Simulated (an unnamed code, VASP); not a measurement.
**Two plane-wave programs on Mo**

File INCAR:

```
SYSTEM = Mo
ALGO     = Normal         ! electronic algorithm
EDIFF    = 1E-7           ! SCF threshold, eV
EDIFFG   = -0.002         ! ionic threshold
ENCUT    = 500            ! plane-wave cutoff, eV
GGA      = PE             ! functional
GGA_COMPAT= .FALSE.      
IBRION   = 2              ! ionic algorithm
ISIF     = 3              ! what is computed and relaxed
ISMEAR   = 0              ! smearing method
LASPH    = .TRUE.         ! aspherical terms in the spheres
LCHARG   = .FALSE.        ! write CHGCAR
LREAL    = .FALSE.        ! projectors in reciprocal space
LWAVE    = .FALSE.        ! write WAVECAR
NELM     = 120            ! most SCF steps
NELMIN   = 4            
NSW      = 100            ! ionic steps
PREC     = Accurate       ! precision mode
SIGMA    = 0.1            ! smearing width, eV
```

KPOINTS

```
k-points
0
G
  18 18 18
  0 0 0
```

File POSCAR:

```
Mo
1.0
   -1.5816435896      1.5816435896      1.5816435896
    1.5816435896     -1.5816435896      1.5816435896
    1.5816435896      1.5816435896     -1.5816435896
Mo
1
Direct
    0.0000000000      0.0000000000      0.0000000000
```

Input for the unnamed code:

```yaml
crystal:
  lattice:
    - [-1.5816435896, 1.5816435896, 1.5816435896]
    - [1.5816435896, -1.5816435896, 1.5816435896]
    - [1.5816435896, 1.5816435896, -1.5816435896]
  atoms:
    - { symbol: Mo, position: [0.0, 0.0, 0.0] }
basis:
  ecutwfc: 420
kpoints:
  mp_grid: { grid: [18, 18, 18] }
hamiltonian:
  xc: pbe
  pseudopotentials: { kind: paw, paw: { folder: soft_1 } }
scf:
  occupations: { method: gaussian, width: 0.1 }
output:
  forces: true
  stress: true
  eigenvalues: true
relax:
  adjacent_minimum: "off"
  f_tol: 0.002
  max_steps: 80
  cell: { stress_tol: 0.02 }
```

Alike in both runs: task relaxation of cell and atoms; functional PBE; k mesh 18 × 18 × 18; occupations gaussian, width 0.1 eV; no spin polarisation.

|  | VASP | unnamed code |
| --- | --- | --- |
| version | VASP 6.6.1 | unnamed code |
| potentials or method | VASP PAW PBE potentials, release 64 (Mo_sv) | scalar-relativistic, plane waves, PAW |
| plane-wave cutoff (eV) | 500 | 420 |
| valence electrons in the cell | 14 | 14 |

The unnamed code gave:

- gap on the k mesh at the Fermi level, each at its own relaxed structure (eV): none
- relaxed volume (Å³/atom): 15.78
- relaxed length of the cell vector where the two differ most in proportion (Å): 2.737

Task: What did VASP give for the same quantities?

Result: gap on the k mesh at the Fermi level, each at its own relaxed structure (eV): none; relaxed volume (Å³/atom): 15.82; relaxed length of the cell vector where the two differ most in proportion (Å): 2.739.

A gap of «none» marks a metal or a gap that the smearing closes.

How long it took:

|  | unnamed code | VASP |
| --- | --- | --- |
| wall time | 3.8 s | not given |
| run on | 4 threads | 1 core |
| processor | Intel Xeon Platinum 8259CL (Skylake/Cascade Lake) | Intel Xeon 8481C |
| launch command | `dft run input.yaml --threads 4 --pin off --max-ram 10240MiB --backend cpu --events-out ev --progress --plain --runs-dir out` | `mpirun -np 1 vasp_std > vasp.out` |

Each run was timed once on a host shared with other jobs, which can slow it. The unnamed code's time covers its whole relaxation, of 4 steps. The unnamed code was a development build. These times show the scale of the cost.
